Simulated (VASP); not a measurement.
Write the native input for VASP 6.6.1 that does the following.

* Task: single point
* Functional: PBE
* Potentials or basis: VASP PAW PBE potentials, release 64 (N, C, W_sv, Sr_sv)
* Cutoff: 600 eV
* k mesh: 7 × 7 × 4
* Occupations: fermi-dirac, width 0.1 eV
* Spin: no spin polarisation
* Dipole correction: no
* Further INCAR settings: ALGO = Normal; EDIFF = 1e-06; NBANDS = 40

The structure of Sr2W2CN2 lies in POSCAR:

```
Sr2W2CN2
1.0
    0.0000000000      4.0828430000      0.0000000000
    4.6211490000     -2.0414220000      0.0000000000
    0.9497310000      0.0000000000     -6.8982740000
N C W Sr
2 1 2 2
Direct
    0.1156000000      0.2312000000      0.5542000000
    0.8844000000      0.7688000000      0.4458000000
    0.0000000000      0.0000000000      0.5000000000
    0.3704100000      0.7408200000      0.8517300000
    0.6295900000      0.2591800000      0.1482700000
    0.3176600000      0.6353200000      0.2707900000
    0.6823400000      0.3646800000      0.7292100000
```

These files were run (other wordings do the same):

INCAR

```
PREC = Accurate ; ENCUT = 600
EDIFF = 1E-6 ; ISMEAR = -1
SIGMA = 0.1 ; LREAL = False
LASPH = True ; NELM = 120
ALGO = Normal ; ISIF = 2
LWAVE = False ; LCHARG = False
GGA = PE ; NBANDS = 40
GGA_COMPAT = False
```

KPOINTS

```
regular mesh
0
Gamma
  7 7 4
```

Potentials or basis: VASP PAW PBE potentials, release 64 (N, C, W_sv, Sr_sv).

Run with:

```bash
$ cat potpaw_PBE.64/N/POTCAR potpaw_PBE.64/C/POTCAR potpaw_PBE.64/W_sv/POTCAR potpaw_PBE.64/Sr_sv/POTCAR > POTCAR
$ mpirun -np 1 vasp_std > vasp.out
```

It gave:

The pressure is 12.7 GPa and the largest force is 5.200 eV/Å. The band gap on the k mesh is zero (bands 31 and 32 overlap by 0.44 eV).

Caveat: the stress differs along the axes, from 4 to 24 GPa; spin-orbit coupling is left out, which moves the levels of the heavy elements; forces of over 1 eV/Å act on the atoms, so gaps and moduli don't describe the material at rest.

It took 9.5 min on 1 thread of Intel Xeon 8481C, on a shared host, peak memory 0.52 GiB.
